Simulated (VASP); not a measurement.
# Ca2MgAs3: relaxation of cell and atoms with PBE

The system is Ca2MgAs3.

```
Ca Mg As
1.0
     4.10754    0.00000    0.00000
     0.00000    4.10754    0.00000
     0.00000    0.00000    8.24999
Ca Mg As
2 1 3
Cartesian
  2.0538 0.0000 5.4473
  0.0000 2.0538 2.8027
  2.0538 2.0538 0.0000
  2.0538 0.0000 2.3278
  0.0000 2.0538 5.9222
  0.0000 0.0000 0.0000
```

The cell was generated, and may not be a known phase.

* Program: VASP 6.6.1
* Task: relaxation of cell and atoms
* Functional: PBE
* Potentials or basis: VASP PAW PBE potentials, release 64 (Ca_sv, Mg, As)
* Cutoff: 600 eV
* k mesh: 10 × 10 × 6
* Occupations: gaussian, width 0.1 eV
* Spin: no spin polarisation
* Dipole correction: no
* Further INCAR settings: ALGO = Normal; EDIFF = 1e-07; IBRION = 2; EDIFFG = -0.01; NSW = 100; ISIF = 3

The relaxed volume is 23.31 Å³/atom. The relaxed cell is a = 4.100 Å, b = 4.100 Å, c = 8.323 Å, α = 90.00°, β = 90.00°, γ = 90.00°. The space group after relaxing (to 0.1 Å) is P-4m2 (No. 115) and the energy gained by relaxing is 0.8 meV/atom. The ionic steps are 7 and the pressure after relaxing is 0.0 GPa. The largest force after relaxing is 0.004 eV/Å and the band gap on the k mesh is zero (an odd number of electrons rules out a gap without spin polarisation).

Forces in eV/Å, atoms in the order of the input:
```
Ca   0.000  0.000  0.004
Ca   0.000  0.000 -0.004
Mg   0.000  0.000  0.000
As   0.000  0.000 -0.001
As   0.000  0.000  0.001
As   0.000  0.000  0.000
```

The path:
```
step  energy change (eV)  largest force (eV/Å)  pressure (GPa)  volume (Å³)
   1              0.0000                0.0904            0.18       139.19
   2             -0.0035                0.0589            0.03       139.70
   3             -0.0045                0.0308           -0.09       140.17
   4             -0.0047                0.0212            0.01       139.88
   5             -0.0047                0.0180            0.04       139.79
   6             -0.0049                0.0103            0.02       139.82
   7             -0.0049                0.0037           -0.01       139.87
```

Final structure:
```xyz
6
Lattice="4.0995 0.0000 0.0000 0.0000 4.0995 0.0000 0.0000 0.0000 8.3227" Properties=species:S:1:pos:R:3 pbc="T T T"
Ca    2.0498    0.0000    5.4877
Ca    0.0000    2.0498    2.8351
Mg    2.0498    2.0498    0.0000
As    2.0498    0.0000    2.3644
As    4.0995    2.0498    5.9584
As    4.0995    0.0000    0.0000
```

Levels at points of the mesh, in eV from the Fermi level:
```tsv
k point	band 17	band 18	band 19	band 20	band 21	band 22
(0.00, 0.00, 0.00)	-0.29	0.31	0.74	0.74	0.75	1.86
(0.50, 0.00, 0.00)	-1.03	-0.43	0.02	0.20	2.63	2.77
(0.50, 0.50, 0.00)	-1.81	-0.57	-0.57	0.11	1.65	1.94
(0.00, 0.00, 0.50)	-0.37	-0.32	1.04	1.04	1.10	1.44
(0.50, 0.00, 0.50)	-1.04	-1.00	0.12	0.62	3.18	3.42
(0.50, 0.50, 0.50)	-1.31	-0.01	-0.01	0.04	1.15	1.48
```

Wall time 61 min on 1 thread of Intel Xeon 8259CL, with other jobs on the host, peak memory 0.53 GiB.

Caveat: an odd number of electrons without spin polarisation forces a metal; a magnetic or distorted state may lie lower.
